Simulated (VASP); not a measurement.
# SiO2 (P4_2/mnm) in VASP: single point with PBEsol

Aim: the single point of SiO2 with PBEsol.

All numbers are computed with VASP 6.6.1; they aren't measurements. Logs are shortened: lines on timing, memory, paths and dates and some standing lists are left out, and cuts for length are marked.

### Step 1. The cell of the first run

Symmetry: P4_2/mnm, No. 136, tetragonal system. The conventional cell has a = 4.194 Å, b = 4.194 Å, c = 2.678 Å, α = 90.00°, β = 90.00°, γ = 90.00°. Within 2.3 Å of Si (site symmetry mmm) lie 6 O at 1.77 to 1.82 Å. Within 2.4 Å of O (site symmetry m2m) lie 3 Si at 1.77 to 1.82 Å and 1 O at 2.30 Å.

### Step 2. Single point, PBEsol

File INCAR:

```
  PREC = Accurate
  ENCUT = 600
  EDIFF = 1E-6
  ISMEAR = 0
  SIGMA = 0.02
  LREAL = False
  LASPH = True
  NELM = 120
  ALGO = Normal
  ISIF = 2
  LWAVE = False
  LCHARG = False
  GGA = PS
  NBANDS = 25
  GGA_COMPAT = False
```

File KPOINTS:

```
Automatic mesh
0
Gamma
  6 6 8
```

File POSCAR:

```
SiO2
1.0
    4.1944893833      0.0000000000      0.0000000000
    0.0000000000      4.1944893833      0.0000000000
    0.0000000000      0.0000000000      2.6782314219
Si O
2 4
Direct
    0.0000000000      0.0000000000      0.0000000000
    0.5000000000      0.5000000000      0.5000000000
    0.3060530492      0.3060530492      0.0000000000
    0.6939469508      0.6939469508      0.0000000000
    0.1939469508      0.8060530492      0.5000000000
    0.8060530492      0.1939469508      0.5000000000
```

Potentials or basis: VASP PAW PBE potentials, release 64 (Si, O).

The run is started by

```
$ cat potpaw_PBE.64/Si/POTCAR potpaw_PBE.64/O/POTCAR > POTCAR
$ mpirun -np 1 vasp_std > vasp.out
```

OUTCAR:

```text
PREC = Accurate
   ENCUT = 600
   EDIFF = 1E-6
   ISMEAR = 0
   LREAL = False
   LASPH = True
   NELM = 120
   ISIF = 2
   GGA = PS

 ion  position               nearest neighbor table
   1  0.000  0.000  0.000-   5 1.77   6 1.77   5 1.77   6 1.77   3 1.82   4 1.82
   2  0.500  0.500  0.500-   3 1.77   4 1.77   3 1.77   4 1.77   5 1.82   6 1.82
   3  0.306  0.306  0.000-   2 1.77   2 1.77   1 1.82
   4  0.694  0.694  0.000-   2 1.77   2 1.77   1 1.82
   5  0.194  0.806  0.500-   1 1.77   1 1.77   2 1.82
   6  0.806  0.194  0.500-   1 1.77   1 1.77   2 1.82

  LATTYP: Found a simple tetragonal cell.
 ALAT       =     4.1944893833
 C/A-ratio  =     0.6385119086

  Lattice vectors:

 A1 = (   4.1944893833,   0.0000000000,   0.0000000000)
 A2 = (   0.0000000000,   4.1944893833,   0.0000000000)
 A3 = (   0.0000000000,   0.0000000000,   2.6782314219)

Analysis of symmetry for initial positions (statically):
=====================================================================
 Subroutine PRICEL returns:
 Original cell was already a primitive cell.

 Routine SETGRP: Setting up the symmetry group for a
 simple tetragonal supercell.

 Subroutine GETGRP returns: Found 16 space group operations
 (whereof  8 operations were pure point group operations)
 out of a pool of 16 trial point group operations.

The static configuration has the point symmetry D_2h.
 The point group associated with its full space group is D_4h.

Analysis of symmetry for dynamics (positions and initial velocities):
=====================================================================
 Subroutine PRICEL returns:
 Original cell was already a primitive cell.

 Routine SETGRP: Setting up the symmetry group for a
 simple tetragonal supercell.

 Subroutine GETGRP returns: Found 16 space group operations
 (whereof  8 operations were pure point group operations)
 out of a pool of 16 trial point group operations.

The dynamic configuration has the point symmetry D_2h.
 The point group associated with its full space group is D_4h.

 Subroutine INISYM returns: Found 16 space group operations
 (whereof  8 operations are pure point group operations),
 and found     1 'primitive' translations

----------------------------------------------------------------------------------------

                                     Primitive cell

  volume of cell :      47.1201

  direct lattice vectors                    reciprocal lattice vectors
     4.194489383  0.000000000  0.000000000     0.238408042  0.000000000  0.000000000
     0.000000000  4.194489383  0.000000000     0.000000000  0.238408042  0.000000000
     0.000000000  0.000000000  2.678231422     0.000000000  0.000000000  0.373380729

  length of vectors
     4.194489383  4.194489383  2.678231422     0.238408042  0.238408042  0.373380729

  position of ions in fractional coordinates (direct lattice)
     0.000000000  0.000000000  0.000000000
     0.500000000  0.500000000  0.500000000
     0.306053049  0.306053049  0.000000000
     0.693946951  0.693946951  0.000000000
     0.193946951  0.806053049  0.500000000
     0.806053049  0.193946951  0.500000000

  ion indices of the primitive-cell ions
   primitive index   ion index
                 1           1
                 2           2
                 3           3
                 4           4
                 5           5
                 6           6

----------------------------------------------------------------------------------------

 KPOINTS: Automatic mesh

Automatic generation of k-mesh.
 Grid dimensions read from file:
 generate k-points for:    6    6    8

 Generating k-lattice:

  Cartesian coordinates                     Fractional coordinates (reciprocal lattice)
     0.039734674  0.000000000  0.000000000     0.166666667  0.000000000  0.000000000
     0.000000000  0.039734674  0.000000000     0.000000000  0.166666667  0.000000000
     0.000000000  0.000000000  0.046672591     0.000000000  0.000000000  0.125000000

  Length of vectors
     0.039734674  0.039734674  0.046672591

  Shift w.r.t. Gamma in fractional coordinates (k-lattice)
     0.000000000  0.000000000  0.000000000

 Subroutine IBZKPT returns following result:
 ===========================================

 Found     50 irreducible k-points:

 Following reciprocal coordinates:
            Coordinates               Weight
  0.000000  0.000000  0.000000      1.000000
  0.166667  0.000000  0.000000      4.000000
  0.333333  0.000000  0.000000      4.000000
  0.500000  0.000000  0.000000      2.000000
  0.166667  0.166667  0.000000      4.000000
  0.333333  0.166667  0.000000      8.000000
[... 16 lines left out ...]
  0.333333  0.000000  0.250000      8.000000
  0.500000  0.000000  0.250000      4.000000
 [... further k-points ...]
   k-points           NKPTS =     50   k-points in BZ     NKDIM =     50   number of bands    NBANDS=     25
   number of dos      NEDOS =    301   number of ions     NIONS =      6
   total plane-waves  NPLWV =  31104
   dimension x,y,z NGX =    36 NGY =   36 NGZ =   24
   dimension x,y,z NGXF=    72 NGYF=   72 NGZF=   48
   ions per type =               2   4
   NGX,Y,Z   is equivalent  to a cutoff of  14.27, 14.27, 14.90 a.u.
   NGXF,Y,Z  is equivalent  to a cutoff of  28.54, 28.54, 29.80 a.u.
 SYSTEM =  unknown system
   PREC   = accura    normal or accurate (medium, high low for compatibility)
   ISTART =      0    job   : 0-new  1-cont  2-samecut
   ICHARG =      2    charge: 1-file 2-atom 10-const
   ISPIN  =      1    spin polarized calculation?
   LNONCOLLINEAR =      F non collinear calculations
   LSORBIT =      F    spin-orbit coupling
   LASPH  =      T    aspherical Exc in radial PAW
   ENCUT  =  600.0 eV  44.10 Ry    6.64 a.u.   8.38  8.38  5.35*2*pi/ulx,y,z
   NELM   =    120;   NELMIN=  2; NELMDL= -5     # of ELM steps
   EDIFF  = 0.1E-05   stopping-criterion for ELM
   LREAL  =      F    real-space projection
[... 7 lines left out ...]
   TEBEG  =    0.0;   TEEND  =   0.0 temperature during run
   PSTRESS=    0.0 pullay stress
   NELECT =      32.0000    total number of electrons
   NUPDOWN=      -1.0000    fix difference up-down
   EMIN   =  10.00;   EMAX   =-10.00  energy-range for DOS
   EFERMI =   0.00;   METHOD = LEGACY
   ISMEAR =     0;   SIGMA  =   0.02  broadening in eV -4-tet -1-fermi 0-gaus
   EFERMI_NEDOS =   21; number of points for ismear=-14 and -15
   IALGO  =     38    algorithm
   IMIX   =      4    mixing-type and parameters
     AMIX     =   0.40;   BMIX     =  1.00
     AMIX_MAG =   1.60;   BMIX_MAG =  1.00
  volume/ion in A,a.u.               =       7.85        53.00
  Fermi-wavevector in a.u.,A,eV,Ry     =   1.438984  2.719286 28.173255  2.070676
  Thomas-Fermi vector in A             =   2.557890
   LORBIT       =      0    0 simple, 1 ext, 2 COOP (PROOUT), +10 PAW based schemes
   GGA     = PS    functional components
   LHFCALC =     F    Hartree Fock is set to
   AEXX    =    0.0000 exact exchange contribution
   IVDW    =     0    specifies the selected vdW correction
   LEPSILON=     F    determine dielectric tensor
   LRPA    =     F    only Hartree local field effects (RPA)
 non-spin polarized calculation
 Gauss-broadening in eV      SIGMA  =   0.02
  energy-cutoff  :      600.00
  volume of cell :       47.12
 maximum number of plane-waves:      1592
 NGX is ok and might be reduce to    36
   NGX = 17   NGY = 17   NGZ = 11

 number of electron      32.0000002 magnetization

 Free energy of the ion-electron system (eV)
  ---------------------------------------------------
  ext. energy  EPLUGINS =         0.00000000
  ---------------------------------------------------
  free energy    TOTEN  =       -48.99816836 eV

  energy without entropy =      -48.99816836  energy(sigma->0) =      -48.99816836

 E-fermi :   8.1614     XC(G=0): -12.4677

 val. band max:        8.0053475345   @ k =   0.0000   0.0000   0.0000
 cond. band min:      13.3687374935   @ k =   0.0000   0.0000   0.0000
 fundamental gap:      5.3633899589
 Fermi energy:         8.1613590125

 k-point     1 :       0.0000    0.0000    0.0000
  band No.  band energies     occupation
      1     -14.4454      2.00000
      2     -10.8150      2.00000
      3     -10.8150      2.00000
      4     -10.5858      2.00000
      5      -2.8611      2.00000
      6       1.5692      2.00000
[... 17 lines left out ...]
     24      22.0203      0.00000
     25      23.5133      0.00000

 k-point     2 :       0.1667    0.0000    0.0000
  band No.  band energies     occupation
      1     -14.3005      2.00000
      2     -11.4810      2.00000
      3     -10.7415      2.00000
      4     -10.2270      2.00000
      5      -2.6661      2.00000
      6       0.8247      2.00000
[... 17 lines left out ...]
     24      21.4461      0.00000
     25      23.2988      0.00000

 k-point     3 :       0.3333    0.0000    0.0000
  band No.  band energies     occupation
      1     -13.8768      2.00000
      2     -12.3705      2.00000
      3     -10.5442      2.00000
      4     -10.1359      2.00000
      5      -2.1278      2.00000
      6      -0.3001      2.00000
[... 17 lines left out ...]
     24      21.6200      0.00000
     25      22.8074      0.00000

 k-point     4 :       0.5000    0.0000    0.0000
  band No.  band energies     occupation
      1     -13.2099      2.00000
      2     -13.2099      2.00000
      3     -10.2979      2.00000
      4     -10.2979      2.00000
      5      -1.3203      2.00000
      6      -1.3203      2.00000
[... 17 lines left out ...]
     24      21.3048      0.00000
     25      22.6751      0.00000

 k-point     5 :       0.1667    0.1667    0.0000
  band No.  band energies     occupation
      1     -14.1594      2.00000
      2     -11.6681      2.00000
      3     -10.9110      2.00000
      4     -10.1287      2.00000
      5      -2.4434      2.00000
      6       0.7323      2.00000
[... 17 lines left out ...]
     24      21.2690      0.00000
     25      23.2473      0.00000

 k-point     6 :       0.3333    0.1667    0.0000
  band No.  band energies     occupation
      1     -13.7485      2.00000
      2     -12.3387      2.00000
      3     -10.7977      2.00000
      4     -10.2129      2.00000
      5      -1.8514      2.00000
      6      -0.0689      2.00000
[... 17 lines left out ...]
     24      21.4356      0.00000
     25      22.7808      0.00000
[... 393 lines left out ...]
 k-point    21 :       0.0000    0.0000    0.2500
  band No.  band energies     occupation
      1     -13.6444      2.00000
      2     -10.6045      2.00000
      3     -10.4369      2.00000
      4     -10.4369      2.00000
      5      -2.6196      2.00000
      6       1.1963      2.00000
[... 17 lines left out ...]
     24      21.7294      0.00000
     25      21.8691      0.00000

 k-point    22 :       0.1667    0.0000    0.2500
  band No.  band energies     occupation
      1     -13.5123      2.00000
      2     -11.1003      2.00000
      3     -10.3922      2.00000
      4     -10.1857      2.00000
      5      -2.3474      2.00000
      6       0.7128      2.00000
[... 17 lines left out ...]
     24      21.4325      0.00000
     25      21.8988      0.00000

 k-point    23 :       0.3333    0.0000    0.2500
  band No.  band energies     occupation
      1     -13.1291      2.00000
      2     -11.8181      2.00000
      3     -10.2781      2.00000
      4     -10.0922      2.00000
      5      -1.6366      2.00000
      6       0.1606      2.00000
[... 17 lines left out ...]
     24      20.6608      0.00000
     25      21.5559      0.00000

 k-point    24 :       0.5000    0.0000    0.2500
  band No.  band energies     occupation
      1     -12.5374      2.00000
      2     -12.5374      2.00000
      3     -10.1514      2.00000
      4     -10.1514      2.00000
      5      -0.7149      2.00000
      6      -0.7149      2.00000
[... 17 lines left out ...]
     24      20.6758      0.00000
     25      21.4765      0.00000

 [... further k-points ...]

------------------------ aborting loop because EDIFF is reached ----------------------------------------

  FORCE on cell =-STRESS in cart. coord.  units (eV):
  Direction    XX          YY          ZZ          XY          YZ          ZX
  --------------------------------------------------------------------------------------
  -------------------------------------------------------------------------------------
  Total        0.0192315      0.0192315      0.2858371      0.0000000      0.0000000      0.0000000
  in kB        0.6539076      0.6539076      9.7190278      0.0000000      0.0000000      0.0000000
  external PRESSURE =       3.6756144 kB  Pullay stress =       0.0000000 kB

 VOLUME and BASIS-vectors are now :
 -----------------------------------------------------------------------------
  energy-cutoff  :      600.00
  volume of cell :       47.12
      direct lattice vectors                 reciprocal lattice vectors
     4.194489383  0.000000000  0.000000000     0.238408042  0.000000000  0.000000000
     0.000000000  4.194489383  0.000000000     0.000000000  0.238408042  0.000000000
     0.000000000  0.000000000  2.678231422     0.000000000  0.000000000  0.373380729

 POSITION                                       TOTAL-FORCE (eV/Angst)
 -----------------------------------------------------------------------------------
      0.00000      0.00000      0.00000         0.000000     -0.000000      0.000000
      2.09724      2.09724      1.33912         0.000000     -0.000000      0.000000
      1.28374      1.28374      0.00000        -0.024191     -0.024191     -0.000000
      2.91075      2.91075      0.00000         0.024191      0.024191      0.000000
      0.81351      3.38098      1.33912         0.024191     -0.024191     -0.000000
      3.38098      0.81351      1.33912        -0.024191      0.024191      0.000000
 -----------------------------------------------------------------------------------
    total drift:                                0.000000      0.000000     -0.000000

  FREE ENERGIE OF THE ION-ELECTRON SYSTEM (eV)
  ---------------------------------------------------
  free  energy   TOTEN  =       -48.9981683584 eV

  energy  without entropy=      -48.9981683584  energy(sigma->0) =      -48.99816836
```

Wall time 45 s (1 thread of Intel Xeon (Emerald Rapids), shared host); peak memory 0.2 GiB.

What came out:

```
Free energy            : -48.9982 eV
Pressure               : 0.4 GPa
Largest force          : 0.034 eV/Å
Band gap on the k mesh : 5.36 eV
```

Forces in eV/Å, atoms in the order of the input:
```
Si   0.000  0.000  0.000
Si   0.000  0.000  0.000
O   -0.024 -0.024  0.000
O    0.024  0.024  0.000
O    0.024 -0.024  0.000
O   -0.024  0.024  0.000
```

Caveat: the PAW data sets were made with another functional, which shifts forces and pressure a little.
